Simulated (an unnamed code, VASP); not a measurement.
# Two plane-wave programs on TaN

POSCAR

```
TaN
1.0
    2.9594125613      0.0000000000      0.0000000000
   -1.4797062806      2.5629264584      0.0000000000
    0.0000000000      0.0000000000      2.9093158701
Ta N
1 1
Direct
    0.0000000000      0.0000000000      0.5000000000
    0.6666666667      0.3333333333      0.0000000000
```

File INCAR.step1:

```
SYSTEM = TaN
PREC = Accurate ; ENCUT = 580
ISMEAR = -1 ; SIGMA = 0.05
LREAL = .False. ; LASPH = .True.
NELM = 120 ; NBANDS = 16
GGA = PE ; ALGO = Normal
EDIFF = 1E-5 ; LWAVE = .True.
LCHARG = .False. ; GGA_COMPAT = .False.
```

File INCAR.step2:

```
SYSTEM = TaN
PREC = Accurate ; ENCUT = 580
EDIFF = 1E-8 ; ISMEAR = -1
SIGMA = 0.05 ; LREAL = .False.
LASPH = .True. ; NELM = 120
ALGO = Normal ; ISIF = 2
LWAVE = .False. ; LCHARG = .False.
METAGGA = R2SCAN ; LMIXTAU = .True.
LEFG = .True. ; NBANDS = 16
ISTART = 1 ; GGA_COMPAT = .False.
```

Contents of KPOINTS:

```
Automatic mesh
0
Gamma
  13 13 11
  0 0 0
```

Input for the unnamed code:

```yaml
crystal:
  lattice:
    - [2.9594125613, 0.0, 0.0]
    - [-1.4797062806, 2.5629264584, 0.0]
    - [0.0, 0.0, 2.9093158701]
  atoms:
    - { symbol: Ta, position: [0.0, 0.0, 0.5] }
    - { symbol: "N", position: [0.6666666667, 0.3333333333, 0.0] }
kpoints:
  mp_grid: { grid: [13, 13, 11] }
scf:
  occupations: { method: fermi_dirac, width: 0.05 }
hamiltonian:
  xc: r2scan
  pseudopotentials: { kind: paw }
output:
  forces: true
  stress: true
  eigenvalues: true
  efg: { contact_densities: true }
```

Change from the starting cell: volume scaled by 1.02, PAW files.

Alike in both runs: task electric field gradients; functional r2SCAN; k mesh 13 × 13 × 11; occupations fermi-dirac, width 0.05 eV; no spin polarisation.

|  | VASP | unnamed code |
| --- | --- | --- |
| version | VASP 6.6.1 | unnamed code |
| potentials or method | VASP PAW PBE potentials, release 64 (Ta_sv_GW, N) | PAW with the unnamed code's default frozen-core files, scalar-relativistic |
| plane-wave cutoff (eV) | 580 | 500 |
| valence electrons in the cell | 18 | 18 |

```tsv
	VASP	unnamed code	unnamed code less VASP
size of Vzz on the site where it differs most (V/Å²)	25.6	45.8	+20.12
```

VASP's potentials were made for PBE, not for r2SCAN. With one functional, cell and mesh, what is left measures potentials, basis and numerics.

Spin-orbit coupling is off throughout.
